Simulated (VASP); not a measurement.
# ZrB2 (P6/mmm) in VASP: notebook

ZrB2 is run at these levels: r2SCAN; tasks: single point.

Everything below comes from runs of VASP 6.6.1. Logs are shortened: lines on timing, memory, paths and dates and some standing lists are left out, and cuts for length are marked.

**1. The cell of the first run**

It takes space group P6/mmm (No. 191, hexagonal). Conventional cell: a = 3.167 Å, b = 3.167 Å, c = 3.552 Å, α = 90.00°, β = 90.00°, γ = 120.00°. Within 3.4 Å of Zr (site symmetry 6/mmm) lie 12 B at 2.55 Å and 6 Zr at 3.17 Å. Within 2.4 Å of B (site symmetry -6m2) lie 3 B at 1.83 Å.

**2. Single point, r2SCAN**

POSCAR

```
ZrB2
1.0
    3.1673143437      0.0000000000      0.0000000000
   -1.5836571718      2.7429746834      0.0000000000
    0.0000000000      0.0000000000      3.5521986947
Zr B
1 2
Direct
    0.0000000000      0.0000000000      0.0000000000
    0.3333333333      0.6666666667      0.5000000000
    0.6666666667      0.3333333333      0.5000000000
```

INCAR.step1

```
SYSTEM = ZrB2
  PREC = Accurate
  ENCUT = 550
  ISMEAR = 0
  SIGMA = 0.1
  LREAL = .FALSE.
  LASPH = .TRUE.
  NELM = 120
  NBANDS = 16
  GGA = PE
  ALGO = Normal
  EDIFF = 1E-5
  LWAVE = .TRUE.
  LCHARG = .FALSE.
  GGA_COMPAT = .FALSE.
```

INCAR.step2

```
SYSTEM = ZrB2
  PREC = Accurate
  ENCUT = 550
  EDIFF = 1E-6
  ISMEAR = 0
  SIGMA = 0.1
  LREAL = .FALSE.
  LASPH = .TRUE.
  NELM = 120
  ALGO = Normal
  ISIF = 2
  LWAVE = .FALSE.
  LCHARG = .FALSE.
  METAGGA = R2SCAN
  LMIXTAU = .TRUE.
  NBANDS = 16
  ISTART = 1
  GGA_COMPAT = .FALSE.
```

KPOINTS

```
Automatic mesh
0
G
  15 15 12
  0 0 0
```

Potentials or basis: VASP PAW PBE potentials, release 64 (Zr_sv, B).

Launch:

```
cat potpaw_PBE.64/Zr_sv/POTCAR potpaw_PBE.64/B/POTCAR > POTCAR
cp INCAR.step1 INCAR
mpirun -np 1 vasp_std > vasp.out
cp INCAR.step2 INCAR
mpirun -np 1 vasp_std > vasp.out
```

OUTCAR:

```text
SYSTEM = ZrB2
   PREC = Accurate
   ENCUT = 550
   EDIFF = 1E-6
   ISMEAR = 0
   LREAL = .FALSE.
   LASPH = .TRUE.
   NELM = 120
   ISIF = 2
   METAGGA = R2SCAN
   ISTART = 1

 ion  position               nearest neighbor table
   1  0.000  0.000  0.000-   2 2.55   3 2.55   2 2.55   3 2.55   2 2.55   2 2.55   3 2.55   3 2.55
                             3 2.55   3 2.55   2 2.55   2 2.55
   2  0.333  0.667  0.500-   3 1.83   3 1.83   3 1.83   1 2.55   1 2.55   1 2.55   1 2.55   1 2.55
                             1 2.55
   3  0.667  0.333  0.500-   2 1.83   2 1.83   2 1.83   1 2.55   1 2.55   1 2.55   1 2.55   1 2.55
                             1 2.55

  LATTYP: Found a hexagonal cell.
 ALAT       =     3.1673143437
 C/A-ratio  =     1.1215175727

  Lattice vectors:

 A1 = (   3.1673143437,   0.0000000000,   0.0000000000)
 A2 = (  -1.5836571718,   2.7429746834,   0.0000000000)
 A3 = (   0.0000000000,   0.0000000000,   3.5521986947)

Analysis of symmetry for initial positions (statically):
=====================================================================
 Subroutine PRICEL returns:
 Original cell was already a primitive cell.

 Routine SETGRP: Setting up the symmetry group for a
 hexagonal supercell.

 Subroutine GETGRP returns: Found 24 space group operations
 (whereof 24 operations were pure point group operations)
 out of a pool of 24 trial point group operations.

The static configuration has the point symmetry D_6h.

Analysis of symmetry for dynamics (positions and initial velocities):
=====================================================================
 Subroutine PRICEL returns:
 Original cell was already a primitive cell.

 Routine SETGRP: Setting up the symmetry group for a
 hexagonal supercell.

 Subroutine GETGRP returns: Found 24 space group operations
 (whereof 24 operations were pure point group operations)
 out of a pool of 24 trial point group operations.

The dynamic configuration has the point symmetry D_6h.

 Subroutine INISYM returns: Found 24 space group operations
 (whereof 24 operations are pure point group operations),
 and found     1 'primitive' translations

----------------------------------------------------------------------------------------

                                     Primitive cell

[... 90 lines left out ...]
   ENCUT  =  550.0 eV  40.42 Ry    6.36 a.u.   6.06  6.06  6.79*2*pi/ulx,y,z
   NELM   =    120;   NELMIN=  2; NELMDL=  0     # of ELM steps
   EDIFF  = 0.1E-05   stopping-criterion for ELM
   LREAL  =      F    real-space projection
   EDIFFG = 0.1E-04   stopping-criterion for IOM
   NSW    =      0    number of steps for IOM
   IBRION =     -1    ionic relax: 0-MD 1-quasi-New 2-CG
   NFREE  =      0    steps in history (QN), initial steepest desc. (CG)
   ISIF   =      2    stress and relaxation
   ISYM   =      2    0-nonsym 1-usesym 2-fastsym
   POTIM  = 0.5000    time-step for ionic-motion
   TEBEG  =    0.0;   TEEND  =   0.0 temperature during run
   PSTRESS=    0.0 pullay stress
   NELECT =      18.0000    total number of electrons
   NUPDOWN=      -1.0000    fix difference up-down
   EMIN   =  10.00;   EMAX   =-10.00  energy-range for DOS
   EFERMI =   0.00;   METHOD = LEGACY
   ISMEAR =     0;   SIGMA  =   0.10  broadening in eV -4-tet -1-fermi 0-gaus
   EFERMI_NEDOS =   21; number of points for ismear=-14 and -15
   IALGO  =     38    algorithm
   IMIX   =      4    mixing-type and parameters
     AMIX     =   0.40;   BMIX     =  1.00
     AMIX_MAG =   1.60;   BMIX_MAG =  1.00
  volume/ion in A,a.u.               =      10.29        69.42
  Fermi-wavevector in a.u.,A,eV,Ry     =   1.367820  2.584805 25.455566  1.870931
  Thomas-Fermi vector in A             =   2.493839
   LORBIT       =      0    0 simple, 1 ext, 2 COOP (PROOUT), +10 PAW based schemes
   METAGGA = R2SCAN    functional components
   LHFCALC =     F    Hartree Fock is set to
   AEXX    =    0.0000 exact exchange contribution
   IVDW    =     0    specifies the selected vdW correction
   LEPSILON=     F    determine dielectric tensor
   LRPA    =     F    only Hartree local field effects (RPA)
 non-spin polarized calculation
 Gauss-broadening in eV      SIGMA  =   0.10
  energy-cutoff  :      550.00
  volume of cell :       30.86
 maximum number of plane-waves:       926
   NGX = 13   NGY = 13   NGZ = 13

 number of electron      18.0000000 magnetization

 Free energy of the ion-electron system (eV)
  ---------------------------------------------------
  ext. energy  EPLUGINS =         0.00000000
  ---------------------------------------------------
  free energy    TOTEN  =       -40.63813521 eV

  energy without entropy =      -40.63715232  energy(sigma->0) =      -40.63764377

 E-fermi :  10.6022     XC(G=0): -13.3541

 val. band max:       10.5997690430   @ k =   0.0667   0.0667   0.4167
 cond. band min:      10.6501557538   @ k =   0.1333   0.1333   0.2500
 fundamental gap:      0.0503867107
 Fermi energy:        10.6021987283

 k-point     1 :       0.0000    0.0000    0.0000
  band No.  band energies     occupation
      1     -39.8266      2.00000
      2     -17.3238      2.00000
      3     -16.7412      2.00000
      4     -16.7412      2.00000
      5      -3.0265      2.00000
      6       7.8691      2.00000
[... 433 lines left out ...]
      3     -17.1882      2.00000
      4     -17.1223      2.00000
      5       1.6588      2.00000
      6       1.7014      2.00000
[... 8 lines left out ...]
     15      20.4129      0.00000
     16      20.5781      0.00000

 [... further k-points ...]

------------------------ aborting loop because EDIFF is reached ----------------------------------------

  FORCE on cell =-STRESS in cart. coord.  units (eV):
  Direction    XX          YY          ZZ          XY          YZ          ZX
  --------------------------------------------------------------------------------------
  -------------------------------------------------------------------------------------
  Total        0.0060692      0.0060692     -0.0001656      0.0000000     -0.0000000      0.0000000
  in kB        0.3150889      0.3150889     -0.0085986      0.0000000     -0.0000000      0.0000000
  external PRESSURE =       0.2071931 kB  Pullay stress =       0.0000000 kB

 VOLUME and BASIS-vectors are now :
 -----------------------------------------------------------------------------
  energy-cutoff  :      550.00
  volume of cell :       30.86
      direct lattice vectors                 reciprocal lattice vectors
     3.167314344  0.000000000  0.000000000     0.315724899  0.182283855  0.000000000
    -1.583657172  2.742974683  0.000000000     0.000000000  0.364567710  0.000000000
     0.000000000  0.000000000  3.552198695     0.000000000  0.000000000  0.281515784

 POSITION                                       TOTAL-FORCE (eV/Angst)
 -----------------------------------------------------------------------------------
      0.00000      0.00000      0.00000         0.000000      0.000000      0.000000
     -0.00000      1.82865      1.77610         0.000000      0.000000      0.000000
      1.58366      0.91432      1.77610        -0.000000     -0.000000      0.000000
 -----------------------------------------------------------------------------------
    total drift:                               -0.000000      0.000000     -0.000000

  FREE ENERGIE OF THE ION-ELECTRON SYSTEM (eV)
  ---------------------------------------------------
  free  energy   TOTEN  =       -40.6381352143 eV

  energy  without entropy=      -40.6371523184  energy(sigma->0) =      -40.63764377
```

OUTCAR.step1:

```text
SYSTEM = ZrB2
   PREC = Accurate
   ENCUT = 550
   ISMEAR = 0
   LREAL = .FALSE.
   LASPH = .TRUE.
   NELM = 120
[... 683 lines left out ...]
      0.00000      0.00000      0.00000        -0.000000      0.000000      0.000000
     -0.00000      1.82865      1.77610        -0.000000      0.000000      0.000000
      1.58366      0.91432      1.77610         0.000000     -0.000000      0.000000
 -----------------------------------------------------------------------------------
    total drift:                               -0.000000      0.000000      0.000000

  FREE ENERGIE OF THE ION-ELECTRON SYSTEM (eV)
  ---------------------------------------------------
  free  energy   TOTEN  =       -24.9795138320 eV

  energy  without entropy=      -24.9784121439  energy(sigma->0) =      -24.97896299
```

OSZICAR.step1:

```text
N       E                     dE             d eps       ncg     rms          rms(c)
DAV:   1     0.107756002097E+03    0.10776E+03   -0.10032E+04  6048   0.117E+03
DAV:   2    -0.231561879021E+02   -0.13091E+03   -0.12580E+03  7840   0.296E+02
DAV:   3    -0.276135209353E+02   -0.44573E+01   -0.44379E+01  9448   0.471E+01
DAV:   4    -0.276780245487E+02   -0.64504E-01   -0.64487E-01  7208   0.518E+00
DAV:   5    -0.276790426991E+02   -0.10182E-02   -0.10181E-02  9312   0.494E-01    0.213E+01
DAV:   6    -0.250240348963E+02    0.26550E+01   -0.59719E+00  7808   0.162E+01    0.854E+00
DAV:   7    -0.249807595860E+02    0.43275E-01   -0.59282E-01  8368   0.486E+00    0.317E+00
DAV:   8    -0.249837310773E+02   -0.29715E-02   -0.94332E-02  7232   0.245E+00    0.394E-01
DAV:   9    -0.249798872258E+02    0.38439E-02   -0.20458E-02  7544   0.104E+00    0.220E-01
DAV:  10    -0.249795060853E+02    0.38114E-03   -0.20063E-03  7104   0.406E-01    0.357E-02
DAV:  11    -0.249795138320E+02   -0.77467E-05   -0.69495E-05  7456   0.804E-02
   1 F= -.24979514E+02 E0= -.24978963E+02  d E =-.110169E-02
```

Wall time 96 s (1 thread of Intel Xeon 6975P-C (Granite Rapids), shared host); peak memory 0.22 GiB.

What came out:

```yaml
Free_energy: -40.6381 eV
Pressure: 0.0 GPa
Band_gap_on_the_k_mesh: zero (bands 9 and 10 overlap by 1.12 eV)
```

Levels at points of the mesh, in eV from the Fermi level:
```csv
k point,band 7,band 8,band 9,band 10,band 11,band 12
"(0.00, 0.00, 0.00)",-2.73,-2.68,-2.66,3.60,3.60,4.36
"(0.00, 0.00, 0.50)",-1.03,-1.03,0.42,0.42,0.85,0.85
```

Caveat: the PAW data sets were made with another functional, which shifts forces and pressure a little.

**3. Single point, r2SCAN**

POSCAR is that of step 2.

INCAR.step1

```
ALGO = Normal
EDIFF = 1E-5
ENCUT = 550
GGA = PE
GGA_COMPAT = F
ISMEAR = 0
LASPH = T
LCHARG = F
LREAL = F
LWAVE = T
NBANDS = 16
NELM = 120
PREC = Accurate
SIGMA = 0.1
```

INCAR.step2

```
ALGO = Normal
EDIFF = 1E-6
ENCUT = 550
GGA_COMPAT = F
ISIF = 2
ISMEAR = 0
ISTART = 1
LASPH = T
LCHARG = T
LELF = T
LMIXTAU = T
LREAL = F
LVHAR = T
LWAVE = F
METAGGA = R2SCAN
NBANDS = 16
NELM = 120
PREC = Accurate
SIGMA = 0.1
```

KPOINTS

```
k-points
0
Gamma
  15 15 12
```

Potentials or basis: VASP PAW PBE potentials, release 64 (Zr_sv, B).

Launch:

```
cat potpaw_PBE.64/Zr_sv/POTCAR potpaw_PBE.64/B/POTCAR > POTCAR
cp INCAR.step1 INCAR
mpirun -np 1 vasp_std > vasp.out
cp INCAR.step2 INCAR
mpirun -np 1 vasp_std > vasp.out
```

It took 90 s on 1 thread of Intel Xeon 6975P-C (Granite Rapids), shared host; peak memory 0.22 GiB.

The run converged. Its results:

* Free energy: -40.6381 eV
* Pressure: 0.0 GPa
* Band gap on the k mesh: zero (bands 9 and 10 overlap by 1.12 eV)

Levels at points of the mesh, in eV from the Fermi level:
| k point | band 6 | band 7 | band 8 | band 9 | band 10 | band 11 | band 12 | band 13 |
| --- | --- | --- | --- | --- | --- | --- | --- | --- |
| (0.00, 0.00, 0.00) | -2.73 | -2.73 | -2.68 | -2.66 | 3.60 | 3.60 | 4.36 | 4.36 |
| (0.00, 0.00, 0.50) | -7.41 | -1.03 | -1.03 | 0.42 | 0.42 | 0.85 | 0.85 | 1.88 |

Caveat: the PAW data sets were made with another functional, which shifts forces and pressure a little.
